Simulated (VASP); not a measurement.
# WSeS in VASP: single point with r2SCAN+rVV10

Aim: the single point of WSeS with r2SCAN+rVV10.

All numbers are computed with VASP 6.6.1; they aren't measurements. Logs are shortened: lines on timing, memory, paths and dates and some standing lists are left out, and cuts for length are marked.

**1. The cell of the first run**

The cell holds a slab with vacuum, 3 atoms: a = 3.218 Å, b = 3.218 Å, c = 21.400 Å, α = 90.00°, β = 90.00°, γ = 120.00°.

**2. Single point, r2SCAN+rVV10**

POSCAR reads:

```
WSeS
1.0
    3.2175800203      0.0000000000      0.0000000000
   -1.6087900101      2.7865060363      0.0000000000
    0.0000000000      0.0000000000     21.4000000000
S W Se
1 1 1
Direct
    0.6666666667      0.3333333333      0.3438885543
    0.3333333333      0.6666666667      0.4156466440
    0.6666666667      0.3333333333      0.4952831078
```

INCAR.step1 reads:

```
  ALGO = Normal
  DIPOL = 0.5 0.5 0.418
  EDIFF = 1E-5
  ENCUT = 440
  GGA = PE
  GGA_COMPAT = False
  IDIPOL = 3
  ISMEAR = 0
  LASPH = True
  LCHARG = False
  LDIPOL = True
  LREAL = False
  LWAVE = True
  NBANDS = 20
  NELM = 120
  NELMDL = -8
  PREC = Accurate
  SIGMA = 0.04
```

INCAR.step2 reads:

```
  ALGO = Normal
  BPARAM = 11.95
  CPARAM = 0.0093
  DIPOL = 0.5 0.5 0.418
  EDIFF = 1E-6
  ENCUT = 440
  GGA_COMPAT = False
  IDIPOL = 3
  ISIF = 2
  ISMEAR = 0
  ISTART = 1
  IVDW_NL = 2
  LASPH = True
  LCHARG = False
  LDIPOL = True
  LMIXTAU = True
  LREAL = False
  LUSE_VDW = True
  LWAVE = False
  METAGGA = R2SCAN
  NBANDS = 20
  NELM = 120
  PREC = Accurate
  SIGMA = 0.04
```

KPOINTS reads:

```
k-points
0
Gamma
  12 12 1
```

Potentials or basis: VASP PAW PBE potentials, release 64 (S, W_sv, Se).

Started as:

```
cat potpaw_PBE.64/S/POTCAR potpaw_PBE.64/W_sv/POTCAR potpaw_PBE.64/Se/POTCAR > POTCAR
cp INCAR.step1 INCAR
mpirun -np 1 vasp_std > vasp.out
cp INCAR.step2 INCAR
mpirun -np 1 vasp_std > vasp.out
```

OUTCAR:

```text
BPARAM = 11.95
   EDIFF = 1E-6
   ENCUT = 440
   ISIF = 2
   ISMEAR = 0
   ISTART = 1
   IVDW_NL = 2
   LASPH = True
   LREAL = False
   METAGGA = R2SCAN
   NELM = 120
   PREC = Accurate

 ion  position               nearest neighbor table
   1  0.667  0.333  0.344-   2 2.41   2 2.41   2 2.41
   2  0.333  0.667  0.416-   1 2.41   1 2.41   1 2.41   3 2.52   3 2.52   3 2.52
   3  0.667  0.333  0.495-   2 2.52   2 2.52   2 2.52

  LATTYP: Found a hexagonal cell.
 ALAT       =     3.2175800203
 C/A-ratio  =     6.6509612395

  Lattice vectors:

 A1 = (   3.2175800203,   0.0000000000,   0.0000000000)
 A2 = (  -1.6087900101,   2.7865060363,   0.0000000000)
 A3 = (   0.0000000000,   0.0000000000,  21.4000000000)

Analysis of symmetry for initial positions (statically):
=====================================================================
 Subroutine PRICEL returns:
 Original cell was already a primitive cell.

 Routine SETGRP: Setting up the symmetry group for a
 hexagonal supercell.

 Subroutine GETGRP returns: Found  6 space group operations
 (whereof  6 operations were pure point group operations)
 out of a pool of 24 trial point group operations.

The static configuration has the point symmetry C_3v.

Analysis of symmetry for dynamics (positions and initial velocities):
=====================================================================
 Subroutine PRICEL returns:
 Original cell was already a primitive cell.

 Routine SETGRP: Setting up the symmetry group for a
 hexagonal supercell.

 Subroutine GETGRP returns: Found  6 space group operations
 (whereof  6 operations were pure point group operations)
 out of a pool of 24 trial point group operations.

The dynamic configuration has the point symmetry C_3v.

 Subroutine INISYM returns: Found  6 space group operations
 (whereof  6 operations are pure point group operations),
 and found     1 'primitive' translations

----------------------------------------------------------------------------------------

                                     Primitive cell

  volume of cell :     191.8683

  direct lattice vectors                    reciprocal lattice vectors
     3.217580020  0.000000000  0.000000000     0.310792581  0.179436180  0.000000000
    -1.608790010  2.786506036  0.000000000     0.000000000  0.358872361  0.000000000
     0.000000000  0.000000000 21.400000000     0.000000000  0.000000000  0.046728972

  length of vectors
     3.217580020  3.217580020 21.400000000     0.358872361  0.358872361  0.046728972

  position of ions in fractional coordinates (direct lattice)
     0.666666667  0.333333333  0.343888554
     0.333333333  0.666666667  0.415646644
     0.666666667  0.333333333  0.495283108

  ion indices of the primitive-cell ions
   primitive index   ion index
                 1           1
                 2           2
                 3           3

----------------------------------------------------------------------------------------

 KPOINTS: k-points

Automatic generation of k-mesh.
 Grid dimensions read from file:
 generate k-points for:   12   12    1

 Generating k-lattice:

  Cartesian coordinates                     Fractional coordinates (reciprocal lattice)
     0.025899382  0.014953015  0.000000000     0.083333333  0.000000000  0.000000000
     0.000000000  0.029906030  0.000000000     0.000000000  0.083333333  0.000000000
     0.000000000  0.000000000  0.046728972     0.000000000  0.000000000  1.000000000

  Length of vectors
     0.029906030  0.029906030  0.046728972

  Shift w.r.t. Gamma in fractional coordinates (k-lattice)
     0.000000000  0.000000000  0.000000000

 Subroutine IBZKPT returns following result:
 ===========================================

 Found     19 irreducible k-points:

 Following reciprocal coordinates:
            Coordinates               Weight
  0.000000  0.000000  0.000000      1.000000
  0.083333 -0.000000  0.000000      6.000000
  0.166667 -0.000000  0.000000      6.000000
  0.250000 -0.000000  0.000000      6.000000
  0.333333 -0.000000  0.000000      6.000000
  0.416667 -0.000000  0.000000      6.000000
[... 11 lines left out ...]
  0.333333  0.250000  0.000000     12.000000
  0.333333  0.333333  0.000000      2.000000
   k-points           NKPTS =     19   k-points in BZ     NKDIM =     19   number of bands    NBANDS=     20
   number of dos      NEDOS =    301   number of ions     NIONS =      3
   total plane-waves  NPLWV =  86400
   dimension x,y,z NGX =    24 NGY =   24 NGZ =  150
   dimension x,y,z NGXF=    48 NGYF=   48 NGZF=  300
   ions per type =               1   1   1
   NGX,Y,Z   is equivalent  to a cutoff of  12.40, 12.40, 11.65 a.u.
   NGXF,Y,Z  is equivalent  to a cutoff of  24.80, 24.80, 23.31 a.u.
 SYSTEM =  unknown system
   PREC   = accura    normal or accurate (medium, high low for compatibility)
   ISTART =      1    job   : 0-new  1-cont  2-samecut
   ICHARG =      0    charge: 1-file 2-atom 10-const
   ISPIN  =      1    spin polarized calculation?
   LNONCOLLINEAR =      F non collinear calculations
   LSORBIT =      F    spin-orbit coupling
   LASPH  =      T    aspherical Exc in radial PAW
   ENCUT  =  440.0 eV  32.34 Ry    5.69 a.u.   5.50  5.50 36.60*2*pi/ulx,y,z
   NELM   =    120;   NELMIN=  2; NELMDL=  0     # of ELM steps
   EDIFF  = 0.1E-05   stopping-criterion for ELM
   LREAL  =      F    real-space projection
   EDIFFG = 0.1E-04   stopping-criterion for IOM
   NSW    =      0    number of steps for IOM
   IBRION =     -1    ionic relax: 0-MD 1-quasi-New 2-CG
   NFREE  =      0    steps in history (QN), initial steepest desc. (CG)
   ISIF   =      2    stress and relaxation
   ISYM   =      2    0-nonsym 1-usesym 2-fastsym
   POTIM  = 0.5000    time-step for ionic-motion
   TEBEG  =    0.0;   TEEND  =   0.0 temperature during run
   PSTRESS=    0.0 pullay stress
   NELECT =      26.0000    total number of electrons
   NUPDOWN=      -1.0000    fix difference up-down
   EMIN   =  10.00;   EMAX   =-10.00  energy-range for DOS
   EFERMI =   0.00;   METHOD = LEGACY
   ISMEAR =     0;   SIGMA  =   0.04  broadening in eV -4-tet -1-fermi 0-gaus
   EFERMI_NEDOS =   21; number of points for ismear=-14 and -15
   IALGO  =     38    algorithm
   IMIX   =      4    mixing-type and parameters
     AMIX     =   0.40;   BMIX     =  1.00
     AMIX_MAG =   1.60;   BMIX_MAG =  1.00
  volume/ion in A,a.u.               =      63.96       431.60
  Fermi-wavevector in a.u.,A,eV,Ry     =   0.840875  1.589024  9.620288  0.707071
  Thomas-Fermi vector in A             =   1.955328
   LORBIT       =      0    0 simple, 1 ext, 2 COOP (PROOUT), +10 PAW based schemes
   METAGGA = R2SCAN    functional components
   LHFCALC =     F    Hartree Fock is set to
   AEXX    =    0.0000 exact exchange contribution
   IVDW_NL    =     2    kernel type
   BPARAM     =11.9500
   IVDW    =     0    specifies the selected vdW correction
   LEPSILON=     F    determine dielectric tensor
   LRPA    =     F    only Hartree local field effects (RPA)
 non-spin polarized calculation
 Gauss-broadening in eV      SIGMA  =   0.04
  energy-cutoff  :      440.00
  volume of cell :      191.87
 maximum number of plane-waves:      4093
 NGX is ok and might be reduce to    24
   NGX = 11   NGY = 11   NGZ = 73

 number of electron      26.0000005 magnetization

 dipolmoment           0.000000      0.000000     -0.034285 electrons x Angstroem

 Free energy of the ion-electron system (eV)
  ---------------------------------------------------
  ext. energy  EPLUGINS =         0.00000000
  ---------------------------------------------------
  free energy    TOTEN  =       -75.19139978 eV

  energy without entropy =      -75.19139978  energy(sigma->0) =      -75.19139978

 E-fermi :  -1.8581     XC(G=0):  -3.7613

 val. band max:       -2.1269585148   @ k =   0.3333   0.3333   0.0000
 cond. band min:      -0.2033689299   @ k =   0.3333   0.3333   0.0000
 fundamental gap:      1.9235895849
 Fermi energy:        -1.8580598815

 k-point     1 :       0.0000    0.0000    0.0000
  band No.  band energies     occupation
      1     -78.0348      2.00000
      2     -41.6438      2.00000
      3     -41.4803      2.00000
      4     -41.4803      2.00000
      5     -17.6750      2.00000
      6     -16.0812      2.00000
[... 12 lines left out ...]
     19       3.6399      0.00000
     20       3.7707      0.00000

 k-point     2 :       0.0833   -0.0000    0.0000
  band No.  band energies     occupation
      1     -78.0337      2.00000
      2     -41.6397      2.00000
      3     -41.5020      2.00000
      4     -41.4853      2.00000
      5     -17.5577      2.00000
      6     -16.0298      2.00000
[... 12 lines left out ...]
     19       3.9082      0.00000
     20       3.9446      0.00000

 k-point     3 :       0.1667   -0.0000    0.0000
  band No.  band energies     occupation
      1     -78.0307      2.00000
      2     -41.6285      2.00000
      3     -41.5610      2.00000
      4     -41.4991      2.00000
      5     -17.2219      2.00000
      6     -15.8838      2.00000
[... 12 lines left out ...]
     19       4.3100      0.00000
     20       4.4472      0.00000

 k-point     4 :       0.2500   -0.0000    0.0000
  band No.  band energies     occupation
      1     -78.0266      2.00000
      2     -41.6407      2.00000
      3     -41.6132      2.00000
      4     -41.5178      2.00000
      5     -16.7177      2.00000
      6     -15.6692      2.00000
[... 314 lines left out ...]
 k-point    18 :       0.3333    0.2500    0.0000
  band No.  band energies     occupation
      1     -78.0169      2.00000
      2     -41.7422      2.00000
      3     -41.6471      2.00000
      4     -41.5768      2.00000
      5     -15.1966      2.00000
      6     -15.0374      2.00000
[... 12 lines left out ...]
     19       5.7827      0.00000
     20       7.2803      0.00000

 k-point    19 :       0.3333    0.3333    0.0000
  band No.  band energies     occupation
      1     -78.0164      2.00000
      2     -41.7169      2.00000
      3     -41.6856      2.00000
      4     -41.5747      2.00000
      5     -15.0955      2.00000
      6     -14.9910      2.00000
[... 12 lines left out ...]
     19       5.0902      0.00000
     20       7.5971      0.00000

------------------------ aborting loop because EDIFF is reached ----------------------------------------

 vacuum level on the upper side and lower side of the slab       (xc-potential included)        -0.295         0.388

  FORCE on cell =-STRESS in cart. coord.  units (eV):
  Direction    XX          YY          ZZ          XY          YZ          ZX
  --------------------------------------------------------------------------------------
  -------------------------------------------------------------------------------------
  Total        0.6705301      0.6705301      0.1328372      0.0000000      0.0000000     -0.0000000
  in kB        5.5991967      5.5991967      1.1092444      0.0000000      0.0000000     -0.0000000
  external PRESSURE =       4.1025459 kB  Pullay stress =       0.0000000 kB

 VOLUME and BASIS-vectors are now :
 -----------------------------------------------------------------------------
  energy-cutoff  :      440.00
  volume of cell :      191.87
      direct lattice vectors                 reciprocal lattice vectors
     3.217580020  0.000000000  0.000000000     0.310792581  0.179436180  0.000000000
    -1.608790010  2.786506036  0.000000000     0.000000000  0.358872361  0.000000000
     0.000000000  0.000000000 21.400000000     0.000000000  0.000000000  0.046728972

 POSITION                                       TOTAL-FORCE (eV/Angst)
 -----------------------------------------------------------------------------------
      1.60879      0.92884      7.35922         0.000000      0.000000     -0.031068
     -0.00000      1.85767      8.89484        -0.000000     -0.000000     -0.035323
      1.60879      0.92884     10.59906        -0.000000     -0.000000      0.066392
 -----------------------------------------------------------------------------------
    total drift:                                0.000000      0.000001     -0.000267

  FREE ENERGIE OF THE ION-ELECTRON SYSTEM (eV)
  ---------------------------------------------------
  free  energy   TOTEN  =       -75.1913997775 eV

  energy  without entropy=      -75.1913997775  energy(sigma->0) =      -75.19139978

 vacuum level on the upper side and lower side of the slab         3.206         3.907
```

It took 9.1 min on 1 thread of Intel Xeon 8481C, shared host; peak memory 0.65 GiB.

Results:

| Quantity | Value |
| --- | --- |
| Free energy | -75.1914 eV |
| Largest force | 0.066 eV/Å |
| Band gap on the k mesh | 1.92 eV |

Forces in eV/Å, atoms in the order of the input:
```
S    0.000  0.000 -0.031
W    0.000  0.000 -0.035
Se   0.000  0.000  0.066
```

Caveat: the PAW data sets were made with another functional, which shifts forces and pressure a little; spin-orbit coupling is left out, which moves the levels of the heavy elements.
